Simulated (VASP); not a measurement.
Input of a VASP 6.6.1 run:

INCAR

```
SYSTEM = Se
PREC = Accurate
ENCUT = 520
EDIFF = 1E-7
ISMEAR = -1
SIGMA = 0.1
LREAL = .FALSE.
LASPH = .TRUE.
NELM = 100
ALGO = Normal
ISIF = 2
LWAVE = .FALSE.
LCHARG = .TRUE.
GGA = PE
LELF = .TRUE.
LVHAR = .TRUE.
NBANDS = 13
```

Contents of KPOINTS:

```
Automatic mesh
0
G
  15 15 15
  0 0 0
```

POSCAR

```
Se
1.0
   -2.8409581177      2.8409581177      1.3702518528
    2.8409581177     -2.8409581177      1.3702518528
    2.8409581177      2.8409581177     -1.3702518528
Se
2
Direct
   -0.3750000000     -0.1250000000     -0.2500000000
    0.3750000000      0.1250000000      0.2500000000
```

Potentials or basis: VASP PAW PBE potentials, release 64 (Se).

Command:

```bash
$ cat potpaw_PBE.64/Se/POTCAR > POTCAR
$ mpirun -np 1 vasp_std > vasp.out
```

Problem. What does it give for the band gap on the k mesh?

Solution. Zero (bands 6 and 7 overlap by 3.64 eV).

Problem. Estimate the pressure.

Solution. 1.6 GPa.

Timing: the PBE single point behind this (2 atoms in its input) took 1.7 min of wall time on one MPI rank of Intel Xeon 6975P-C (Granite Rapids). The host was shared, so the time is rough.
